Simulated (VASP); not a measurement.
Crystal: Li2F.

```xyz
3
Lattice="0.0000 2.7416 2.7416 2.7416 0.0000 2.7416 2.7416 2.7416 0.0000" Properties=species:S:1:pos:R:3 pbc="T T T"
Li    1.3708    1.3708    1.3708
Li    4.1124    4.1124    4.1124
F     0.0000    0.0000    0.0000
```

- Program: VASP 6.6.1
- Task: relaxation of cell and atoms
- Functional: PBE
- Potentials or basis: VASP PAW PBE potentials, release 64 (Li_sv, F)
- Cutoff: 750 eV
- k mesh: 11 × 11 × 11
- Occupations: gaussian, width 0.1509 eV
- Spin: no spin polarisation

At the start: pressure -1.7 GPa; volume 13.74 Å³/atom.

Q: Where does the relaxation end?

A: Over 4 steps the energy falls by 5.2 meV/atom and the volume is 12.82 Å³/atom (-6.7 %); space group Fm-3m (No. 225, to 0.1 Å) before and after.

The path:
```
step  energy change (eV)  largest force (eV/Å)  pressure (GPa)  volume (Å³)
   1              0.0000                0.0000           -1.74        41.21
   2             -0.0082                0.0000           -1.24        40.33
   3             -0.0156                0.0000           -0.14        38.65
   4             -0.0157                0.0000            0.00        38.46
```

Final structure:
```xyz
3
Lattice="0.0000 2.6791 2.6791 2.6791 0.0000 2.6791 2.6791 2.6791 0.0000" Properties=species:S:1:pos:R:3 pbc="T T T"
Li    1.3395    1.3395    1.3395
Li    4.0186    4.0186    4.0186
F     2.6791    5.3582    2.6791
```

Run time: the PBE cell relaxation behind this (3 atoms in its input) took 67 s of wall time on one MPI rank of Intel Xeon 8481C. The command was `mpirun -np 1 vasp_std > vasp.out`. The host was shared, so the time is rough.
